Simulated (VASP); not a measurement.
# ZrO2 (P4_2/nmc) in VASP: a series of runs, part 2 of 2

VASP 6.6.1. The steps go on from the part before.

## (4) Single point, r2SCAN (uniaxial z strain +2.0%)

POSCAR reads:

```
ZrO2
1.0
    3.6010285391      0.0000000000      0.0000000000
    0.0000000000      3.6010285391      0.0000000000
    0.0000000000      0.0000000000      5.3317030107
Zr O
2 4
Direct
    0.0000000000      0.0000000000      0.0000000000
    0.5000000000      0.5000000000      0.5000000000
    0.0000000000      0.5000000000      0.3091621723
    0.0000000000      0.5000000000      0.8091621723
    0.5000000000      0.0000000000      0.6908378277
    0.5000000000      0.0000000000      0.1908378277
```

INCAR.step1 reads:

```
ALGO = Normal
EDIFF = 1E-5
ENCUT = 660
GGA = PE
GGA_COMPAT = F
ISMEAR = 0
LASPH = T
LCHARG = F
LREAL = F
LWAVE = T
NBANDS = 33
NELM = 120
PREC = Accurate
SIGMA = 0.01
```

INCAR.step2 reads:

```
ALGO = Normal
EDIFF = 1E-6
ENCUT = 660
GGA_COMPAT = F
ISIF = 2
ISMEAR = 0
ISTART = 1
LASPH = T
LCHARG = F
LMIXTAU = T
LREAL = F
LWAVE = F
METAGGA = R2SCAN
NBANDS = 33
NELM = 120
PREC = Accurate
SIGMA = 0.01
```

KPOINTS reads:

```
k-points
0
Gamma
  8 8 6
```

Potentials or basis: VASP PAW PBE potentials, release 64 (Zr_sv, O).

Launch:

```console
cat potpaw_PBE.64/Zr_sv/POTCAR potpaw_PBE.64/O/POTCAR > POTCAR
cp INCAR.step1 INCAR
mpirun -np 1 vasp_std > vasp.out
cp INCAR.step2 INCAR
mpirun -np 1 vasp_std > vasp.out
```

OUTCAR:

```text
EDIFF = 1E-6
   ENCUT = 660
   ISIF = 2
   ISMEAR = 0
   ISTART = 1
   LASPH = T
   LREAL = F
   METAGGA = R2SCAN
   NELM = 120
   PREC = Accurate

 ion  position               nearest neighbor table
   1  0.000  0.000  0.000-   4 2.07   6 2.07   4 2.07   6 2.07   3 2.44   5 2.44   5 2.44   3 2.44
                             2 3.69   2 3.69   2 3.69   2 3.69   2 3.69   2 3.69   2 3.69   2 3.69
   2  0.500  0.500  0.500-   3 2.07   5 2.07   5 2.07   3 2.07   4 2.44   6 2.44   6 2.44   4 2.44
                             1 3.69   1 3.69   1 3.69   1 3.69   1 3.69   1 3.69   1 3.69   1 3.69
   3  0.000  0.500  0.309-   2 2.07   2 2.07   1 2.44   1 2.44
   4  0.000  0.500  0.809-   1 2.07   1 2.07   2 2.44   2 2.44
   5  0.500  0.000  0.691-   2 2.07   2 2.07   1 2.44   1 2.44
   6  0.500  0.000  0.191-   1 2.07   1 2.07   2 2.44   2 2.44

  LATTYP: Found a simple tetragonal cell.
 ALAT       =     3.6010285391
 C/A-ratio  =     1.4806055972

  Lattice vectors:

 A1 = (   3.6010285391,   0.0000000000,   0.0000000000)
 A2 = (   0.0000000000,   3.6010285391,   0.0000000000)
 A3 = (   0.0000000000,   0.0000000000,   5.3317030107)

[... 188 lines left out ...]
 fundamental gap:      4.6557297537
 Fermi energy:         5.7966021502

 k-point     1 :       0.0000    0.0000    0.0000
  band No.  band energies     occupation
      1     -43.2080      2.00000
      2     -43.1623      2.00000
      3     -21.0461      2.00000
      4     -20.4966      2.00000
      5     -20.4966      2.00000
      6     -20.4335      2.00000
[... 853 lines left out ...]
     32      14.3992      0.00000
     33      14.6164      0.00000

 [... further k-points ...]

------------------------ aborting loop because EDIFF is reached ----------------------------------------

  FORCE on cell =-STRESS in cart. coord.  units (eV):
  Direction    XX          YY          ZZ          XY          YZ          ZX
  --------------------------------------------------------------------------------------
  -------------------------------------------------------------------------------------
  Total       -0.4185829     -0.4185829     -2.3002055      0.0000000      0.0000000     -0.0000000
  in kB       -9.7000271     -9.7000271    -53.3037973      0.0000000      0.0000000     -0.0000000
  external PRESSURE =     -24.2346172 kB  Pullay stress =       0.0000000 kB

 VOLUME and BASIS-vectors are now :
 -----------------------------------------------------------------------------
  energy-cutoff  :      660.00
  volume of cell :       69.14
      direct lattice vectors                 reciprocal lattice vectors
     3.601028539  0.000000000  0.000000000     0.277698438  0.000000000  0.000000000
     0.000000000  3.601028539  0.000000000     0.000000000  0.277698438  0.000000000
     0.000000000  0.000000000  5.331703011     0.000000000  0.000000000  0.187557334

 POSITION                                       TOTAL-FORCE (eV/Angst)
 -----------------------------------------------------------------------------------
      0.00000      0.00000      0.00000         0.000000     -0.000000      0.000000
      1.80051      1.80051      2.66585        -0.000000      0.000000      0.000000
      0.00000      1.80051      1.64836         0.000000      0.000000     -0.026049
      0.00000      1.80051      4.31421         0.000000      0.000000     -0.026049
      1.80051      0.00000      3.68334         0.000000      0.000000      0.026049
      1.80051      0.00000      1.01749         0.000000      0.000000      0.026049
 -----------------------------------------------------------------------------------
    total drift:                                0.000000     -0.000000      0.000000

  FREE ENERGIE OF THE ION-ELECTRON SYSTEM (eV)
  ---------------------------------------------------
  free  energy   TOTEN  =       -91.8801741818 eV

  energy  without entropy=      -91.8801741818  energy(sigma->0) =      -91.88017418
```

OUTCAR.step1:

```text
EDIFF = 1E-5
   ENCUT = 660
   GGA = PE
   ISMEAR = 0
[... 1105 lines left out ...]
      0.00000      1.80051      1.64836        -0.000000      0.000000     -0.041195
      0.00000      1.80051      4.31421         0.000000     -0.000000     -0.041195
      1.80051      0.00000      3.68334         0.000000     -0.000000      0.041195
      1.80051      0.00000      1.01749         0.000000     -0.000000      0.041195
 -----------------------------------------------------------------------------------
    total drift:                                0.000000     -0.000000      0.000000

  FREE ENERGIE OF THE ION-ELECTRON SYSTEM (eV)
  ---------------------------------------------------
  free  energy   TOTEN  =       -57.3484019852 eV

  energy  without entropy=      -57.3484019852  energy(sigma->0) =      -57.34840199
```

OSZICAR.step1:

```text
N       E                     dE             d eps       ncg     rms          rms(c)
DAV:   1     0.490051998603E+03    0.49005E+03   -0.31159E+04  3960   0.179E+03
DAV:   2    -0.343977023134E+02   -0.52445E+03   -0.49881E+03  4978   0.441E+02
DAV:   3    -0.677998412265E+02   -0.33402E+02   -0.33168E+02  5760   0.106E+02
DAV:   4    -0.694814878968E+02   -0.16816E+01   -0.16794E+01  5893   0.186E+01
DAV:   5    -0.695178532888E+02   -0.36365E-01   -0.36364E-01  5212   0.243E+00    0.362E+01
DAV:   6    -0.573287039051E+02    0.12189E+02   -0.50164E+01  4918   0.462E+01    0.131E+01
DAV:   7    -0.573893632640E+02   -0.60659E-01   -0.39214E+00  5786   0.107E+01    0.954E+00
DAV:   8    -0.573765519306E+02    0.12811E-01   -0.72263E-01  4601   0.585E+00    0.259E+00
DAV:   9    -0.573464572308E+02    0.30095E-01   -0.17515E-01  5124   0.236E+00    0.716E-01
DAV:  10    -0.573492511680E+02   -0.27939E-02   -0.20862E-02  4587   0.123E+00    0.668E-01
DAV:  11    -0.573483719245E+02    0.87924E-03   -0.38626E-03  4901   0.535E-01    0.515E-02
DAV:  12    -0.573483947901E+02   -0.22866E-04   -0.26299E-04  5399   0.981E-02    0.352E-02
DAV:  13    -0.573484019852E+02   -0.71952E-05   -0.12071E-05  3632   0.259E-02
   1 F= -.57348402E+02 E0= -.57348402E+02  d E =-.233896E-29
```

Run time: 16 min. Hardware: 1 thread of Oxide Virtual Turin-like, shared host; peak memory 0.28 GiB.

Results:

```yaml
Free_energy: -91.8802 eV
Pressure: -2.4 GPa
Largest_force: 0.026 eV/Å
Band_gap_on_the_k_mesh: 4.66 eV (least direct gap 4.72 eV)
```

Forces in eV/Å, atoms in the order of the input:
```
Zr   0.000  0.000  0.000
Zr   0.000  0.000  0.000
O    0.000  0.000 -0.026
O    0.000  0.000 -0.026
O    0.000  0.000  0.026
O    0.000  0.000  0.026
```

Stress tensor (GPa, compression positive):
```
-0.97  0.00  0.00
 0.00 -0.97  0.00
 0.00  0.00 -5.33
```

Levels at points of the mesh, in eV from the valence-band top:
```csv
k point,band 21,band 22,band 23,band 24,band 25,band 26,band 27,band 28
"(0.00, 0.00, 0.00)",-1.00,-0.27,-0.07,-0.07,4.66,5.12,5.72,6.05
"(0.50, 0.00, 0.00)",-1.41,-1.41,-0.19,-0.19,5.00,5.00,5.91,5.91
"(0.50, 0.50, 0.00)",-0.85,-0.85,-0.57,-0.57,5.61,5.61,6.12,6.12
"(0.00, 0.00, 0.50)",-0.63,-0.63,0.00,0.00,5.15,5.15,5.79,5.79
"(0.50, 0.00, 0.50)",-1.33,-1.33,-0.79,-0.79,5.06,5.06,5.43,5.43
"(0.50, 0.50, 0.50)",-1.52,-1.52,-0.10,-0.10,5.67,5.67,6.28,6.28
```

Caveat: the cell differs from its parent crystal (uniaxial z strain +2.0%); the PAW data sets were made with another functional, which shifts forces and pressure a little.

## (5) Single point, r2SCAN (uniaxial z strain +3.0%)

POSCAR reads:

```
ZrO2
1.0
    3.6010285391      0.0000000000      0.0000000000
    0.0000000000      3.6010285391      0.0000000000
    0.0000000000      0.0000000000      5.3839746089
Zr O
2 4
Direct
    0.0000000000      0.0000000000      0.0000000000
    0.5000000000      0.5000000000      0.5000000000
    0.0000000000      0.5000000000      0.3120932454
    0.0000000000      0.5000000000      0.8120932454
    0.5000000000      0.0000000000      0.6879067546
    0.5000000000      0.0000000000      0.1879067546
```

INCAR.step1 is that of step 4.

INCAR.step2 is that of step 4.

KPOINTS is that of step 4.

Potentials or basis: VASP PAW PBE potentials, release 64 (Zr_sv, O).

Launch:

```console
cat potpaw_PBE.64/Zr_sv/POTCAR potpaw_PBE.64/O/POTCAR > POTCAR
cp INCAR.step1 INCAR
mpirun -np 1 vasp_std > vasp.out
cp INCAR.step2 INCAR
mpirun -np 1 vasp_std > vasp.out
```

OUTCAR:

```text
EDIFF = 1E-6
   ENCUT = 660
   ISIF = 2
   ISMEAR = 0
   ISTART = 1
   LASPH = T
   LREAL = F
   METAGGA = R2SCAN
   NELM = 120
   PREC = Accurate

 ion  position               nearest neighbor table
   1  0.000  0.000  0.000-   4 2.07   6 2.07   4 2.07   6 2.07   3 2.46   5 2.46   5 2.46   3 2.46
                             2 3.71   2 3.71   2 3.71   2 3.71   2 3.71   2 3.71   2 3.71   2 3.71
   2  0.500  0.500  0.500-   3 2.07   5 2.07   5 2.07   3 2.07   4 2.46   6 2.46   6 2.46   4 2.46
                             1 3.71   1 3.71   1 3.71   1 3.71   1 3.71   1 3.71   1 3.71   1 3.71
   3  0.000  0.500  0.312-   2 2.07   2 2.07   1 2.46   1 2.46
   4  0.000  0.500  0.812-   1 2.07   1 2.07   2 2.46   2 2.46
   5  0.500  0.000  0.688-   2 2.07   2 2.07   1 2.46   1 2.46
   6  0.500  0.000  0.188-   1 2.07   1 2.07   2 2.46   2 2.46

  LATTYP: Found a simple tetragonal cell.
 ALAT       =     3.6010285391
 C/A-ratio  =     1.4951213384

  Lattice vectors:

 A1 = (   3.6010285391,   0.0000000000,   0.0000000000)
 A2 = (   0.0000000000,   3.6010285391,   0.0000000000)
 A3 = (   0.0000000000,   0.0000000000,   5.3839746089)

[... 188 lines left out ...]
 fundamental gap:      4.6777782736
 Fermi energy:         5.6589813054

 k-point     1 :       0.0000    0.0000    0.0000
  band No.  band energies     occupation
      1     -43.3380      2.00000
      2     -43.2956      2.00000
      3     -21.1581      2.00000
      4     -20.6230      2.00000
      5     -20.6230      2.00000
      6     -20.5755      2.00000
[... 853 lines left out ...]
     32      14.2229      0.00000
     33      14.4550      0.00000

 [... further k-points ...]

------------------------ aborting loop because EDIFF is reached ----------------------------------------

  FORCE on cell =-STRESS in cart. coord.  units (eV):
  Direction    XX          YY          ZZ          XY          YZ          ZX
  --------------------------------------------------------------------------------------
  -------------------------------------------------------------------------------------
  Total       -0.6387306     -0.6387306     -3.2918459      0.0000000      0.0000000     -0.0000000
  in kB      -14.6579151    -14.6579151    -75.5429517      0.0000000      0.0000000     -0.0000000
  external PRESSURE =     -34.9529273 kB  Pullay stress =       0.0000000 kB

 VOLUME and BASIS-vectors are now :
 -----------------------------------------------------------------------------
  energy-cutoff  :      660.00
  volume of cell :       69.82
      direct lattice vectors                 reciprocal lattice vectors
     3.601028539  0.000000000  0.000000000     0.277698438  0.000000000  0.000000000
     0.000000000  3.601028539  0.000000000     0.000000000  0.277698438  0.000000000
     0.000000000  0.000000000  5.383974609     0.000000000  0.000000000  0.185736389

 POSITION                                       TOTAL-FORCE (eV/Angst)
 -----------------------------------------------------------------------------------
      0.00000      0.00000      0.00000         0.000000      0.000000     -0.000000
      1.80051      1.80051      2.69199         0.000000     -0.000000     -0.000000
      0.00000      1.80051      1.68030         0.000000      0.000000     -0.023592
      0.00000      1.80051      4.37229         0.000000     -0.000000     -0.023592
      1.80051      0.00000      3.70367         0.000000     -0.000000      0.023592
      1.80051      0.00000      1.01169        -0.000000     -0.000000      0.023592
 -----------------------------------------------------------------------------------
    total drift:                                0.000000     -0.000000      0.000000

  FREE ENERGIE OF THE ION-ELECTRON SYSTEM (eV)
  ---------------------------------------------------
  free  energy   TOTEN  =       -91.8533087376 eV

  energy  without entropy=      -91.8533087376  energy(sigma->0) =      -91.85330874
```

OUTCAR.step1:

```text
EDIFF = 1E-5
   ENCUT = 660
   GGA = PE
   ISMEAR = 0
[... 1105 lines left out ...]
      0.00000      1.80051      1.68030        -0.000000      0.000000     -0.041896
      0.00000      1.80051      4.37229         0.000000     -0.000000     -0.041896
      1.80051      0.00000      3.70367        -0.000000     -0.000000      0.041896
      1.80051      0.00000      1.01169         0.000000     -0.000000      0.041896
 -----------------------------------------------------------------------------------
    total drift:                                0.000000     -0.000000      0.000000

  FREE ENERGIE OF THE ION-ELECTRON SYSTEM (eV)
  ---------------------------------------------------
  free  energy   TOTEN  =       -57.3373608951 eV

  energy  without entropy=      -57.3373608951  energy(sigma->0) =      -57.33736090
```

OSZICAR.step1:

```text
N       E                     dE             d eps       ncg     rms          rms(c)
DAV:   1     0.483498975462E+03    0.48350E+03   -0.31066E+04  3960   0.178E+03
DAV:   2    -0.350438314898E+02   -0.51854E+03   -0.49415E+03  4942   0.442E+02
DAV:   3    -0.678284621137E+02   -0.32785E+02   -0.32571E+02  5696   0.105E+02
DAV:   4    -0.694597107983E+02   -0.16312E+01   -0.16289E+01  5941   0.183E+01
DAV:   5    -0.694958803623E+02   -0.36170E-01   -0.36168E-01  5156   0.236E+00    0.361E+01
DAV:   6    -0.573175905036E+02    0.12178E+02   -0.50307E+01  4938   0.462E+01    0.130E+01
DAV:   7    -0.573790128436E+02   -0.61422E-01   -0.40098E+00  5748   0.108E+01    0.951E+00
DAV:   8    -0.573658746867E+02    0.13138E-01   -0.73040E-01  4658   0.588E+00    0.261E+00
DAV:   9    -0.573354106484E+02    0.30464E-01   -0.17650E-01  5115   0.237E+00    0.717E-01
DAV:  10    -0.573382469338E+02   -0.28363E-02   -0.21090E-02  4633   0.124E+00    0.674E-01
DAV:  11    -0.573373326926E+02    0.91424E-03   -0.39638E-03  4859   0.541E-01    0.516E-02
DAV:  12    -0.573373533835E+02   -0.20691E-04   -0.25920E-04  5425   0.974E-02    0.326E-02
DAV:  13    -0.573373608951E+02   -0.75115E-05   -0.11973E-05  3496   0.257E-02
   1 F= -.57337361E+02 E0= -.57337361E+02  d E =-.709456-112
```

Run time: 14 min. Hardware: 1 thread of Oxide Virtual Turin-like, shared host; peak memory 0.28 GiB.

What came out:

* Free energy: -91.8533 eV
* Pressure: -3.5 GPa
* Largest force: 0.024 eV/Å
* Band gap on the k mesh: 4.68 eV (least direct gap 4.74 eV)

Forces in eV/Å, atoms in the order of the input:
```
Zr   0.000  0.000  0.000
Zr   0.000  0.000  0.000
O    0.000  0.000 -0.024
O    0.000  0.000 -0.024
O    0.000  0.000  0.024
O    0.000  0.000  0.024
```

Stress tensor (GPa, compression positive):
```
-1.47  0.00  0.00
 0.00 -1.47  0.00
 0.00  0.00 -7.55
```

Caveat: the cell differs from its parent crystal (uniaxial z strain +3.0%); the stress differs along the axes, from -8 to -1 GPa; the PAW data sets were made with another functional, which shifts forces and pressure a little. A k mesh can miss the band edges.

## (6) Single point, r2SCAN (uniaxial z strain +4.0%)

POSCAR reads:

```
ZrO2
1.0
    3.6010285391      0.0000000000      0.0000000000
    0.0000000000      3.6010285391      0.0000000000
    0.0000000000      0.0000000000      5.4362462070
Zr O
2 4
Direct
    0.0000000000      0.0000000000      0.0000000000
    0.5000000000      0.5000000000      0.5000000000
    0.0000000000      0.5000000000      0.3149811094
    0.0000000000      0.5000000000      0.8149811094
    0.5000000000      0.0000000000      0.6850188906
    0.5000000000      0.0000000000      0.1850188906
```

INCAR.step1 reads:

```
SYSTEM = ZrO2
PREC     = Accurate       ! precision mode
ENCUT    = 660            ! plane-wave cutoff, eV
ISMEAR   = 0              ! smearing method
SIGMA    = 0.01           ! smearing width, eV
LREAL    = .FALSE.        ! projectors in reciprocal space
LASPH    = .TRUE.         ! aspherical terms in the spheres
NELM     = 120            ! most SCF steps
NBANDS   = 33             ! bands
GGA      = PE             ! functional
ALGO     = Normal         ! electronic algorithm
EDIFF    = 1E-5           ! SCF threshold, eV
LWAVE    = .TRUE.         ! write WAVECAR
LCHARG   = .FALSE.        ! write CHGCAR
GGA_COMPAT= .FALSE.
```

INCAR.step2 reads:

```
SYSTEM = ZrO2
PREC     = Accurate       ! precision mode
ENCUT    = 660            ! plane-wave cutoff, eV
EDIFF    = 1E-6           ! SCF threshold, eV
ISMEAR   = 0              ! smearing method
SIGMA    = 0.01           ! smearing width, eV
LREAL    = .FALSE.        ! projectors in reciprocal space
LASPH    = .TRUE.         ! aspherical terms in the spheres
NELM     = 120            ! most SCF steps
ALGO     = Normal         ! electronic algorithm
ISIF     = 2              ! what is computed and relaxed
LWAVE    = .FALSE.        ! write WAVECAR
LCHARG   = .FALSE.        ! write CHGCAR
METAGGA  = R2SCAN         ! meta-GGA
LMIXTAU  = .TRUE.       
NBANDS   = 33             ! bands
ISTART   = 1            
GGA_COMPAT= .FALSE.
```

KPOINTS reads:

```
Automatic mesh
0
G
  8 8 6
  0 0 0
```

Potentials or basis: VASP PAW PBE potentials, release 64 (Zr_sv, O).

Launch:

```console
cat potpaw_PBE.64/Zr_sv/POTCAR potpaw_PBE.64/O/POTCAR > POTCAR
cp INCAR.step1 INCAR
mpirun -np 1 vasp_std > vasp.out
cp INCAR.step2 INCAR
mpirun -np 1 vasp_std > vasp.out
```

It took 12 min on 1 thread of Oxide Virtual Turin-like, shared host; peak memory 0.28 GiB.

Results (log left out):

| Quantity | Value |
| --- | --- |
| Free energy | -91.8177 eV |
| Pressure | -4.4 GPa |
| Largest force | 0.026 eV/Å |
| Band gap on the k mesh | 4.70 eV (least direct gap 4.75 eV) |

Forces on the atoms (eV/Å):
```
Zr   0.000  0.000  0.000
Zr   0.000  0.000  0.000
O    0.000  0.000 -0.026
O    0.000  0.000 -0.026
O    0.000  0.000  0.026
O    0.000  0.000  0.026
```

Stress tensor (GPa, compression positive):
```
-1.90  0.00  0.00
 0.00 -1.90  0.00
 0.00  0.00 -9.49
```

Levels at points of the mesh, in eV from the valence-band top:
```tsv
k point	band 22	band 23	band 24	band 25	band 26	band 27
(0.00, 0.00, 0.00)	-0.39	-0.05	-0.05	4.70	5.13	5.66
(0.50, 0.00, 0.00)	-1.38	-0.26	-0.26	5.01	5.01	5.89
(0.50, 0.50, 0.00)	-0.89	-0.72	-0.72	5.52	5.52	6.26
(0.00, 0.00, 0.50)	-0.70	0.00	0.00	5.15	5.15	5.81
(0.50, 0.00, 0.50)	-1.36	-0.74	-0.74	5.04	5.04	5.46
(0.50, 0.50, 0.50)	-1.58	-0.15	-0.15	5.63	5.63	6.33
```

Caveat: the cell differs from its parent crystal (uniaxial z strain +4.0%); the stress differs along the axes, from -9 to -2 GPa; the PAW data sets were made with another functional, which shifts forces and pressure a little.

## (7) Summary

```csv
level,spin,cell,k mesh,cutoff (eV),grid for exact exchange (PRECFOCK),share of exact exchange,screening parameter,gap on the mesh (eV),pressure (GPa),largest force (eV/Å)
r2SCAN,"non-collinear, zero start, SOC","a = 3.601, b = 3.601, c = 5.018 Å, 6 atoms, uniaxial z strain -4.0%",8 × 8 × 6,660,-,-,-,-,7.2,0.02
HSE06,off,"a = 3.601, b = 3.601, c = 5.436 Å, 6 atoms, uniaxial z strain +4.0%",4 × 4 × 4,520,Normal,0.25,0.2079 1/Å,5.79,-6.4,0.05
r2SCAN,off,"a = 3.601, b = 3.601, c = 5.332 Å, 6 atoms, uniaxial z strain +2.0%",8 × 8 × 6,660,-,-,-,4.66,-2.4,0.03
r2SCAN,off,"a = 3.601, b = 3.601, c = 5.384 Å, 6 atoms, uniaxial z strain +3.0%",8 × 8 × 6,660,-,-,-,4.68,-3.5,0.02
r2SCAN,off,"a = 3.601, b = 3.601, c = 5.436 Å, 6 atoms, uniaxial z strain +4.0%",8 × 8 × 6,660,-,-,-,4.70,-4.4,0.03
```

Alike in all rows: task single point; potentials or basis VASP PAW PBE potentials, release 64 (Zr_sv, O); smearing gaussian 0.01 eV.

Caveats: some runs use coarse meshes; the PAW data sets were made with another functional, which shifts forces and pressure a little; the stress differs along the axes, from 3 to 15 GPa (at least some runs); the stress differs along the axes, from -8 to -1 GPa (at least some runs); the stress differs along the axes, from -9 to -2 GPa (at least some runs).

Total energies depend on the potentials used, so only differences within one code and one set of settings carry meaning.
